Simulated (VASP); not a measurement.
# Si (I4_1/amd) in VASP: a series of runs, part 2 of 4

VASP 6.6.1. Earlier steps stand in the parts before.

## Step 3: Electric field gradients, r2SCAN (14.58 Å³/atom)

This run uses another cell than the first one, of 14.58 Å³/atom.

Input file POSCAR:

```
Si
1.0
   -2.3514438640      2.3514438640      1.3180945644
    2.3514438640     -2.3514438640      1.3180945644
    2.3514438640      2.3514438640     -1.3180945644
Si
2
Direct
    0.2500000000      0.7500000000      0.5000000000
    0.5000000000      0.5000000000      0.0000000000
```

Input file INCAR.step1:

```
ALGO     = Normal         # electronic algorithm
EDIFF    = 1E-4           # SCF threshold, eV
ENCUT    = 520            # plane-wave cutoff, eV
GGA      = PE             # functional
ISMEAR   = -1             # smearing method
LASPH    = T              # aspherical terms in the spheres
LCHARG   = F              # write CHGCAR
LREAL    = F              # projectors in reciprocal space
LWAVE    = T              # write WAVECAR
NBANDS   = 11             # bands
NELM     = 60             # most SCF steps
PREC     = Accurate       # precision mode
SIGMA    = 0.08           # smearing width, eV
```

Input file INCAR.step2:

```
ALGO     = Normal         # electronic algorithm
EDIFF    = 1E-8           # SCF threshold, eV
ENCUT    = 520            # plane-wave cutoff, eV
ISIF     = 2              # what is computed and relaxed
ISMEAR   = -1             # smearing method
ISTART   = 1            
LASPH    = T              # aspherical terms in the spheres
LCHARG   = F              # write CHGCAR
LEFG     = T            
LMIXTAU  = T            
LREAL    = F              # projectors in reciprocal space
LWAVE    = F              # write WAVECAR
METAGGA  = R2SCAN         # meta-GGA
NBANDS   = 11             # bands
NELM     = 60             # most SCF steps
PREC     = Accurate       # precision mode
SIGMA    = 0.08           # smearing width, eV
```

Input file KPOINTS:

```
k-points
0
Gamma
  16 16 16
```

Potentials or basis: VASP PAW PBE potentials, release 64 (Si).

Command:

```console
$ cat potpaw_PBE.64/Si/POTCAR > POTCAR
$ cp INCAR.step1 INCAR
$ mpirun -np 1 vasp_std > vasp.out
$ cp INCAR.step2 INCAR
$ mpirun -np 1 vasp_std > vasp.out
```

OUTCAR:

```text
EDIFF = 1E-8
   ENCUT = 520
   ISIF = 2
   ISMEAR = -1
   ISTART = 1
   LASPH = T
   LREAL = F
   METAGGA = R2SCAN
   NELM = 60
   PREC = Accurate

 ion  position               nearest neighbor table
   1  0.250  0.750  0.500-   2 2.44   2 2.44   2 2.44   2 2.44   2 3.07   2 3.07   2 3.07   2 3.07

   2  0.500  0.500  0.000-   1 2.44   1 2.44   1 2.44   1 2.44   1 3.07   1 3.07   1 3.07   1 3.07

  LATTYP: Found a body centered tetragonal cell.
 ALAT       =     4.7028877280
 C/A-ratio  =     0.5605468983

  Lattice vectors:

 A1 = (  -2.3514438640,   2.3514438640,   1.3180945644)
 A2 = (   2.3514438640,  -2.3514438640,   1.3180945644)
 A3 = (   2.3514438640,   2.3514438640,  -1.3180945644)

Analysis of symmetry for initial positions (statically):
=====================================================================
 Subroutine PRICEL returns:
 Original cell was already a primitive cell.

 Routine SETGRP: Setting up the symmetry group for a
 body centered tetragonal supercell.

 Subroutine GETGRP returns: Found 16 space group operations
 (whereof  8 operations were pure point group operations)
 out of a pool of 16 trial point group operations.

The static configuration has the point symmetry D_2d.
 The point group associated with its full space group is D_4h.

Analysis of symmetry for dynamics (positions and initial velocities):
=====================================================================
 Subroutine PRICEL returns:
 Original cell was already a primitive cell.

 Routine SETGRP: Setting up the symmetry group for a
 body centered tetragonal supercell.

 Subroutine GETGRP returns: Found 16 space group operations
 (whereof  8 operations were pure point group operations)
 out of a pool of 16 trial point group operations.

The dynamic configuration has the point symmetry D_2d.
 The point group associated with its full space group is D_4h.

[... 475 lines left out ...]
  band No.  band energies     occupation
      1      -5.1180      2.00000
      2       6.1699      2.00000
      3       7.0560      2.00000
      4       8.7726      1.99999
      5      11.8372      0.00000
      6      17.1456      0.00000
      7      19.2872      0.00000
      8      19.6919      0.00000
      9      20.0827      0.00000
     10      20.6840      0.00000
     11      21.4794      0.00000

 [... further k-points ...]
[... 5 lines left out ...]
  --------------------------------------------------------------------------------------
  -------------------------------------------------------------------------------------
  Total        1.1129150      1.1129150      0.8894393      0.0000000      0.0000000      0.0000000
  in kB       61.1641258     61.1641258     48.8822401      0.0000000      0.0000000      0.0000000
  external PRESSURE =      57.0701639 kB  Pullay stress =       0.0000000 kB

 VOLUME and BASIS-vectors are now :
 -----------------------------------------------------------------------------
  energy-cutoff  :      520.00
  volume of cell :       29.15
      direct lattice vectors                 reciprocal lattice vectors
    -2.351443864  2.351443864  1.318094564     0.000000000  0.212635312  0.379335454
     2.351443864 -2.351443864  1.318094564     0.212635312  0.000000000  0.379335454
     2.351443864  2.351443864 -1.318094564     0.212635312  0.212635312  0.000000000

 POSITION                                       TOTAL-FORCE (eV/Angst)
 -----------------------------------------------------------------------------------
      2.35144      0.00000      0.65905         0.000000     -0.000000      0.000000
      0.00000      0.00000      1.31809        -0.000000      0.000000     -0.000000
 -----------------------------------------------------------------------------------
    total drift:                                0.000000      0.000000      0.000000

  FREE ENERGIE OF THE ION-ELECTRON SYSTEM (eV)
  ---------------------------------------------------
  free  energy   TOTEN  =       -16.6619964849 eV

  energy  without entropy=      -16.6471556725  energy(sigma->0) =      -16.65457608

 Electric field gradients (V/A^2)
---------------------------------------------------------------------
 ion       V_xx      V_yy      V_zz      V_xy      V_xz      V_yz
---------------------------------------------------------------------
   1     -10.643   -10.643    21.285    -0.000    -0.000    -0.000
   2     -10.643   -10.643    21.285    -0.000    -0.000    -0.000
---------------------------------------------------------------------

 Electric field gradients after diagonalization (V/A^2)
 (convention: |V_zz| > |V_xx| > |V_yy|)
----------------------------------------------------------------------
 ion       V_xx      V_yy      V_zz     asymmetry (V_yy - V_xx)/ V_zz
----------------------------------------------------------------------
   1     -10.643   -10.643    21.285       0.000
   2     -10.643   -10.643    21.285       0.000
----------------------------------------------------------------------

           NMR quadrupolar parameters

 Cq : quadrupolar parameter    Cq=e*Q*V_zz/h
 eta: asymmetry parameters     (V_yy - V_xx)/ V_zz
 Q  : nuclear electric quadrupole moment in mb (millibarn)
----------------------------------------------------------------------
 ion       Cq(MHz)       eta       Q (mb)
----------------------------------------------------------------------
   1       0.051       0.000       1.000
   2       0.051       0.000       1.000
----------------------------------------------------------------------
```

OUTCAR.step1:

```text
EDIFF = 1E-4
   ENCUT = 520
   GGA = PE
   ISMEAR = -1
   LASPH = T
   LREAL = F
[... 558 lines left out ...]
 -----------------------------------------------------------------------------------
      2.35144      0.00000      0.65905        -0.000000     -0.000000     -0.000000
      0.00000      0.00000      1.31809         0.000000      0.000000      0.000000
 -----------------------------------------------------------------------------------
    total drift:                                0.000000      0.000000      0.000000

  FREE ENERGIE OF THE ION-ELECTRON SYSTEM (eV)
  ---------------------------------------------------
  free  energy   TOTEN  =       -10.2396061937 eV

  energy  without entropy=      -10.2234612620  energy(sigma->0) =      -10.23153373
```

OSZICAR.step1:

```text
N       E                     dE             d eps       ncg     rms          rms(c)
DAV:   1     0.521016981422E+01    0.52102E+01   -0.34083E+03  7678   0.610E+02
DAV:   2    -0.984634625942E+01   -0.15057E+02   -0.14458E+02  9955   0.823E+01
DAV:   3    -0.102565197918E+02   -0.41017E+00   -0.40698E+00  9915   0.113E+01
DAV:   4    -0.102581486496E+02   -0.16289E-02   -0.16286E-02  9258   0.890E-01
DAV:   5    -0.102581555845E+02   -0.69349E-05   -0.69345E-05  9752   0.529E-02    0.442E+00
DAV:   6    -0.102468182075E+02    0.11337E-01   -0.40424E-03  8892   0.327E-01    0.258E+00
DAV:   7    -0.102396096924E+02    0.72085E-02   -0.94140E-03  8646   0.534E-01    0.218E-01
DAV:   8    -0.102396061937E+02    0.34987E-05   -0.69497E-04  9174   0.151E-01
   1 F= -.10239606E+02 E0= -.10231534E+02  d E =-.161449E-01
```

It took 5.4 min on 1 thread of Intel Xeon 6975P-C (Granite Rapids), shared host; peak memory 0.22 GiB.

Results:

| Property | Result |
| --- | --- |
| Free energy | -16.6620 eV |
| Pressure | 5.7 GPa |
| Band gap on the k mesh | zero (bands 4 and 5 overlap by 6.94 eV) |
| Largest electric field gradient by atom | Si +21.3 V/Å² |

Levels at points of the mesh, in eV from the Fermi level:
```tsv
k point	band 1	band 2	band 3	band 4	band 5	band 6	band 7	band 8
(0.00, 0.00, 0.00)	-14.92	-2.74	-2.74	-1.59	1.73	8.00	9.92	9.92
(0.50, 0.00, 0.00)	-8.22	-7.45	-2.34	-2.03	-1.44	1.12	5.07	5.98
(0.50, 0.50, 0.00)	-11.51	-11.51	0.34	0.34	3.11	3.11	8.93	8.93
(0.50, 0.50, 0.50)	-8.79	-8.79	-7.42	-7.42	5.95	5.95	14.65	14.65
```

Electric field gradients, principal values (V/Å²):
| atom | least | middle | greatest (by size) |
| --- | --- | --- | --- |
| 1 Si | -10.643 | -10.643 | 21.285 |
| 2 Si | -10.643 | -10.643 | 21.285 |

Caveat: the cell stands under pressure; without QUAD_EFG the Cq values of the log hold for a quadrupole moment of 1 mb, not for the nuclei; the PAW data sets were made with another functional, which shifts forces and pressure a little.

## Step 4: Electric field gradients, r2SCAN

This run uses another cell than the first one, of 14.95 Å³/atom.

Input file POSCAR:

```
Si
1.0
   -2.3713723045      2.3713723045      1.3292653899
    2.3713723045     -2.3713723045      1.3292653899
    2.3713723045      2.3713723045     -1.3292653899
Si
2
Direct
    0.2500000000      0.7500000000      0.5000000000
    0.5000000000      0.5000000000      0.0000000000
```

Input file INCAR.step1:

```
SYSTEM = Si
  PREC = Accurate
  ENCUT = 520
  ISMEAR = -1
  SIGMA = 0.08
  LREAL = .FALSE.
  LASPH = .TRUE.
  NELM = 100
  NBANDS = 11
  GGA = PE
  ALGO = Normal
  EDIFF = 1E-4
  LWAVE = .TRUE.
  LCHARG = .FALSE.
```

Input file INCAR.step2:

```
SYSTEM = Si
  PREC = Accurate
  ENCUT = 520
  EDIFF = 1E-8
  ISMEAR = -1
  SIGMA = 0.08
  LREAL = .FALSE.
  LASPH = .TRUE.
  NELM = 100
  ALGO = Normal
  ISIF = 2
  LWAVE = .FALSE.
  LCHARG = .FALSE.
  METAGGA = R2SCAN
  LMIXTAU = .TRUE.
  LEFG = .TRUE.
  NBANDS = 11
  ISTART = 1
```

Input file KPOINTS:

```
Automatic mesh
0
G
  16 16 16
  0 0 0
```

Potentials or basis: VASP PAW PBE potentials, release 64 (Si).

Command:

```console
$ cat potpaw_PBE.64/Si/POTCAR > POTCAR
$ cp INCAR.step1 INCAR
$ mpirun -np 1 vasp_std > vasp.out
$ cp INCAR.step2 INCAR
$ mpirun -np 1 vasp_std > vasp.out
```

OUTCAR:

```text
SYSTEM = Si
   PREC = Accurate
   ENCUT = 520
   EDIFF = 1E-8
   ISMEAR = -1
   LREAL = .FALSE.
   LASPH = .TRUE.
   NELM = 100
   ISIF = 2
   METAGGA = R2SCAN
   ISTART = 1

 ion  position               nearest neighbor table
   1  0.250  0.750  0.500-   2 2.46   2 2.46   2 2.46   2 2.46   2 3.10   2 3.10   2 3.10   2 3.10

   2  0.500  0.500  0.000-   1 2.46   1 2.46   1 2.46   1 2.46   1 3.10   1 3.10   1 3.10   1 3.10

  LATTYP: Found a body centered tetragonal cell.
 ALAT       =     4.7427446090
 C/A-ratio  =     0.5605468983

  Lattice vectors:

 A1 = (  -2.3713723045,   2.3713723045,   1.3292653899)
 A2 = (   2.3713723045,  -2.3713723045,   1.3292653899)
 A3 = (   2.3713723045,   2.3713723045,  -1.3292653899)

Analysis of symmetry for initial positions (statically):
=====================================================================
 Subroutine PRICEL returns:
 Original cell was already a primitive cell.

 Routine SETGRP: Setting up the symmetry group for a
 body centered tetragonal supercell.

 Subroutine GETGRP returns: Found 16 space group operations
 (whereof  8 operations were pure point group operations)
 out of a pool of 16 trial point group operations.

The static configuration has the point symmetry D_2d.
 The point group associated with its full space group is D_4h.

Analysis of symmetry for dynamics (positions and initial velocities):
=====================================================================
 Subroutine PRICEL returns:
 Original cell was already a primitive cell.

 Routine SETGRP: Setting up the symmetry group for a
 body centered tetragonal supercell.

 Subroutine GETGRP returns: Found 16 space group operations
 (whereof  8 operations were pure point group operations)
 out of a pool of 16 trial point group operations.

The dynamic configuration has the point symmetry D_2d.
 The point group associated with its full space group is D_4h.

 Subroutine INISYM returns: Found 16 space group operations
 (whereof  8 operations are pure point group operations),
 and found     1 'primitive' translations

----------------------------------------------------------------------------------------

                                     Primitive cell

  volume of cell :      29.9000

  direct lattice vectors                    reciprocal lattice vectors
    -2.371372304  2.371372304  1.329265390     0.000000000  0.210848376  0.376147610
     2.371372304 -2.371372304  1.329265390     0.210848376  0.000000000  0.376147610
     2.371372304  2.371372304 -1.329265390     0.210848376  0.210848376  0.000000000

  length of vectors
     3.607458896  3.607458896  3.607458896     0.431212317  0.431212317  0.298184633

  position of ions in fractional coordinates (direct lattice)
     0.250000000  0.750000000  0.500000000
     0.500000000  0.500000000  0.000000000

  ion indices of the primitive-cell ions
   primitive index   ion index
                 1           1
                 2           2

[... 79 lines left out ...]
   POTIM  = 0.5000    time-step for ionic-motion
   TEBEG  =    0.0;   TEEND  =   0.0 temperature during run
   PSTRESS=    0.0 pullay stress
   NELECT =       8.0000    total number of electrons
   NUPDOWN=      -1.0000    fix difference up-down
   EMIN   =  10.00;   EMAX   =-10.00  energy-range for DOS
   EFERMI =   0.00;   METHOD = LEGACY
   ISMEAR =    -1;   SIGMA  =   0.08  broadening in eV -4-tet -1-fermi 0-gaus
   EFERMI_NEDOS =   21; number of points for ismear=-14 and -15
   IALGO  =     38    algorithm
   IMIX   =      4    mixing-type and parameters
     AMIX     =   0.40;   BMIX     =  1.00
     AMIX_MAG =   1.60;   BMIX_MAG =  1.00
  volume/ion in A,a.u.               =      14.95       100.89
  Fermi-wavevector in a.u.,A,eV,Ry     =   1.054908  1.993486 15.140973  1.112830
  Thomas-Fermi vector in A             =   2.190086
   LORBIT       =      0    0 simple, 1 ext, 2 COOP (PROOUT), +10 PAW based schemes
   METAGGA = R2SCAN    functional components
   LHFCALC =     F    Hartree Fock is set to
   AEXX    =    0.0000 exact exchange contribution
   IVDW    =     0    specifies the selected vdW correction
   LEPSILON=     F    determine dielectric tensor
   LRPA    =     F    only Hartree local field effects (RPA)
 non-spin polarized calculation
  energy-cutoff  :      520.00
  volume of cell :       29.90
 maximum number of plane-waves:       818
   NGX = 13   NGY = 13   NGZ = 13

 number of electron       8.0000000 magnetization

 Free energy of the ion-electron system (eV)
  ---------------------------------------------------
  ext. energy  EPLUGINS =         0.00000000
  ---------------------------------------------------
  free energy    TOTEN  =       -16.68084117 eV

  energy without entropy =      -16.66591100  energy(sigma->0) =      -16.67337608

 E-fermi :   9.4149     XC(G=0): -11.5782

 val. band max:        9.4072197658   @ k =   0.3125   0.1250   0.0000
 cond. band min:       9.4402644041   @ k =   0.3750   0.3125   0.0000
 fundamental gap:      0.0330446383
 Fermi energy:         9.4149351937

 k-point     1 :       0.0000    0.0000    0.0000
  band No.  band energies     occupation
      1      -5.2625      2.00000
      2       6.7339      2.00000
      3       6.7339      2.00000
      4       7.7279      2.00000
      5      11.2694      0.00000
      6      17.3213      0.00000
      7      19.1045      0.00000
      8      19.1045      0.00000
      9      19.1694      0.00000
     10      20.2278      0.00000
     11      20.9053      0.00000
[... 309 lines left out ...]
 k-point    24 :      -0.0625    0.0625    0.0000
  band No.  band energies     occupation
      1      -5.2097      2.00000
      2       5.8797      2.00000
      3       6.7817      2.00000
      4       8.3713      2.00000
      5      11.6116      0.00000
      6      16.7178      0.00000
      7      18.7594      0.00000
      8      19.1050      0.00000
      9      19.5058      0.00000
     10      20.2586      0.00000
     11      20.9636      0.00000

 [... further k-points ...]
[... 5 lines left out ...]
  --------------------------------------------------------------------------------------
  -------------------------------------------------------------------------------------
  Total        0.4896861      0.4896861      0.3826308      0.0000000     -0.0000000      0.0000000
  in kB       26.2396008     26.2396008     20.5030888      0.0000000     -0.0000000      0.0000000
  external PRESSURE =      24.3274301 kB  Pullay stress =       0.0000000 kB

 VOLUME and BASIS-vectors are now :
 -----------------------------------------------------------------------------
  energy-cutoff  :      520.00
  volume of cell :       29.90
      direct lattice vectors                 reciprocal lattice vectors
    -2.371372304  2.371372304  1.329265390     0.000000000  0.210848376  0.376147610
     2.371372304 -2.371372304  1.329265390     0.210848376  0.000000000  0.376147610
     2.371372304  2.371372304 -1.329265390     0.210848376  0.210848376  0.000000000

 POSITION                                       TOTAL-FORCE (eV/Angst)
 -----------------------------------------------------------------------------------
      2.37137     -0.00000      0.66463         0.000000     -0.000000     -0.000000
      0.00000      0.00000      1.32927        -0.000000      0.000000      0.000000
 -----------------------------------------------------------------------------------
    total drift:                                0.000000      0.000000      0.000000

  FREE ENERGIE OF THE ION-ELECTRON SYSTEM (eV)
  ---------------------------------------------------
  free  energy   TOTEN  =       -16.6808411709 eV

  energy  without entropy=      -16.6659109977  energy(sigma->0) =      -16.67337608

 Electric field gradients (V/A^2)
---------------------------------------------------------------------
 ion       V_xx      V_yy      V_zz      V_xy      V_xz      V_yz
---------------------------------------------------------------------
   1     -10.309   -10.309    20.617    -0.000    -0.000    -0.000
   2     -10.309   -10.309    20.617    -0.000    -0.000    -0.000
---------------------------------------------------------------------

 Electric field gradients after diagonalization (V/A^2)
 (convention: |V_zz| > |V_xx| > |V_yy|)
----------------------------------------------------------------------
 ion       V_xx      V_yy      V_zz     asymmetry (V_yy - V_xx)/ V_zz
----------------------------------------------------------------------
   1     -10.309   -10.308    20.617       0.000
   2     -10.309   -10.308    20.617       0.000
----------------------------------------------------------------------

           NMR quadrupolar parameters

 Cq : quadrupolar parameter    Cq=e*Q*V_zz/h
 eta: asymmetry parameters     (V_yy - V_xx)/ V_zz
 Q  : nuclear electric quadrupole moment in mb (millibarn)
----------------------------------------------------------------------
 ion       Cq(MHz)       eta       Q (mb)
----------------------------------------------------------------------
   1       0.050       0.000       1.000
   2       0.050       0.000       1.000
----------------------------------------------------------------------
```

It took 5.6 min on 1 thread of Intel Xeon 6975P-C (Granite Rapids), shared host; peak memory 0.22 GiB.

What came out:

| Item | Value |
| --- | --- |
| Free energy | -16.6808 eV |
| Pressure | 2.4 GPa |
| Band gap on the k mesh | zero (bands 4 and 5 overlap by 6.79 eV) |
| Largest electric field gradient by atom | Si +20.6 V/Å² |

Levels at points of the mesh, in eV from the Fermi level:
```tsv
k point	band 1	band 2	band 3	band 4	band 5	band 6	band 7	band 8
(0.00, 0.00, 0.00)	-14.68	-2.68	-2.68	-1.69	1.85	7.91	9.69	9.69
(0.50, 0.00, 0.00)	-8.14	-7.30	-2.30	-1.99	-1.49	1.22	4.95	5.92
(0.50, 0.50, 0.00)	-11.33	-11.33	0.35	0.35	3.05	3.05	8.74	8.74
(0.50, 0.50, 0.50)	-8.71	-8.71	-7.24	-7.24	5.87	5.87	14.27	14.27
```

Electric field gradients, principal values (V/Å²):
```
atom    least   middle  greatest (by size)
1 Si  -10.308  -10.309              20.617
2 Si  -10.308  -10.309              20.617
```

Caveat: without QUAD_EFG the Cq values of the log hold for a quadrupole moment of 1 mb, not for the nuclei; the PAW data sets were made with another functional, which shifts forces and pressure a little.

(Part 2 of 4 ends here.)

The gap in the log of VASP goes by the Fermi energy; the results here count the filled bands.